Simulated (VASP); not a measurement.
A run of VASP 6.6.1 is set up as follows.

Contents of INCAR:

```
SYSTEM = Rh
PREC = Accurate
ENCUT = 520
EDIFF = 1E-8
ISMEAR = -1
SIGMA = 0.05
LREAL = .FALSE.
LASPH = .TRUE.
NELM = 80
ALGO = Normal
ISIF = 2
LWAVE = .FALSE.
LCHARG = .FALSE.
GGA = PE
LEFG = .TRUE.
NBANDS = 14
```

KPOINTS

```
regular mesh
0
G
  16 16 16
  0 0 0
```

POSCAR

```
Rh
1.0
    0.0000000000      1.9024335035      1.9024335035
    1.9024335035      0.0000000000      1.9024335035
    1.9024335035      1.9024335035      0.0000000000
Rh
1
Direct
    0.0000000000      0.0000000000      0.0000000000
```

Potentials or basis: VASP PAW PBE potentials, release 64 (Rh_pv).

Command:

```bash
$ cat potpaw_PBE.64/Rh_pv/POTCAR > POTCAR
$ mpirun -np 1 vasp_std > vasp.out
```

Q: Estimate the pressure.

A: 5.5 GPa.

Caveat: without QUAD_EFG the Cq values of the log hold for a quadrupole moment of 1 mb, not for the nuclei.

The VASP run behind this took 20 s of wall time on one MPI rank of Intel Xeon Platinum 8259CL (Skylake/Cascade Lake). The host was shared with other jobs.
